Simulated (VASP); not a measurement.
Write the native input for VASP 6.6.1 that does the following.

* Task: single point
* Functional: PBE
* Dispersion: D3(BJ)
* Potentials or basis: VASP PAW PBE potentials, release 64 (Ba_sv, Cu_sv_GW)
* Cutoff: 610 eV
* k mesh: 9 × 9 × 1
* Occupations: gaussian, width 0.05 eV
* Spin: no spin polarisation
* Dipole correction: yes
* Further INCAR settings: ALGO = Normal; EDIFF = 1e-06; NBANDS = 37; NELMDL = -8

The structure of BaCu lies in POSCAR:

```
BaCu
1.0
    4.3564897878     -0.0000000028      0.0000000000
   -2.1782448914      3.7728308290      0.0000000000
    0.0000000000      0.0000000000     24.2148498714
Ba Cu
2 2
Direct
    0.6666666667      0.3333333333      0.4129697294
    0.6666666667      0.3333333333      0.5870302706
    0.3333333333      0.6666666667      0.5000000014
    0.0000000000      0.0000000000      0.5000000014
```

These files were run (other wordings do the same):

INCAR

```
SYSTEM = BaCu
  PREC = Accurate
  ENCUT = 610
  EDIFF = 1E-6
  ISMEAR = 0
  SIGMA = 0.05
  LREAL = .False.
  LASPH = .True.
  NELM = 120
  ALGO = Normal
  ISIF = 2
  LWAVE = .False.
  LCHARG = .False.
  LDIPOL = .True.
  IDIPOL = 3
  DIPOL = 0.5 0.5 0.500
  GGA = PE
  IVDW = 12
  NBANDS = 37
  GGA_COMPAT = .False.
  NELMDL = -8
```

KPOINTS

```
regular mesh
0
Gamma
  9 9 1
  0 0 0
```

Potentials or basis: VASP PAW PBE potentials, release 64 (Ba_sv, Cu_sv_GW).

Command:

```sh
$ cat potpaw_PBE.64/Ba_sv/POTCAR potpaw_PBE.64/Cu_sv_GW/POTCAR > POTCAR
$ mpirun -np 1 vasp_std > vasp.out
```

It gave:

The largest force is 0.096 eV/Å. The dispersion energy per atom is -0.234 eV.

Run time: 7.1 min on 1 thread of AMD EPYC 7R13 Processor (Zen 3), on a shared host, peak memory 0.66 GiB.
